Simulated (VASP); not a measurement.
Set up this calculation in VASP 6.6.1, as the native input.

- Task: single point
- Functional: LDA
- Potentials or basis: VASP PAW LDA potentials, release 64 (Os)
- Cutoff: 600 eV
- k mesh: 16 × 16 × 16
- Occupations: gaussian, width 0.1 eV
- Spin: no spin polarisation
- Dipole correction: no
- Further INCAR settings: ALGO = Normal; EDIFF = 1e-06; NBANDS = 10

The structure of Os lies in POSCAR:

```
Os
1.0
   -1.5235621305      1.5235621305      1.5235621305
    1.5235621305     -1.5235621305      1.5235621305
    1.5235621305      1.5235621305     -1.5235621305
Os
1
Direct
    0.0000000000      0.0000000000      0.0000000000
```

This isn't the form of Os at room conditions, which is hcp.

These files were run (other wordings do the same):

INCAR

```
SYSTEM = Os
PREC = Accurate ; ENCUT = 600
EDIFF = 1E-6 ; ISMEAR = 0
SIGMA = 0.1 ; LREAL = .FALSE.
LASPH = .TRUE. ; NELM = 120
ALGO = Normal ; ISIF = 2
LWAVE = .FALSE. ; LCHARG = .FALSE.
GGA = CA ; NBANDS = 10
GGA_COMPAT = .FALSE.
```

KPOINTS

```
Automatic mesh
0
G
  16 16 16
  0 0 0
```

Potentials or basis: VASP PAW LDA potentials, release 64 (Os).

Run with:

```bash
$ cat potpaw_LDA.64/Os/POTCAR > POTCAR
$ mpirun -np 1 vasp_std > vasp.out
```

Results of the run:

- Pressure: 1.3 GPa
- Band gap on the k mesh: zero (bands 4 and 5 overlap by 4.60 eV)

Caveat: spin-orbit coupling is left out, which moves the levels of the heavy elements.

It took 14 s on 1 thread of Intel Xeon 8259CL (shared host), peak memory 0.15 GiB.
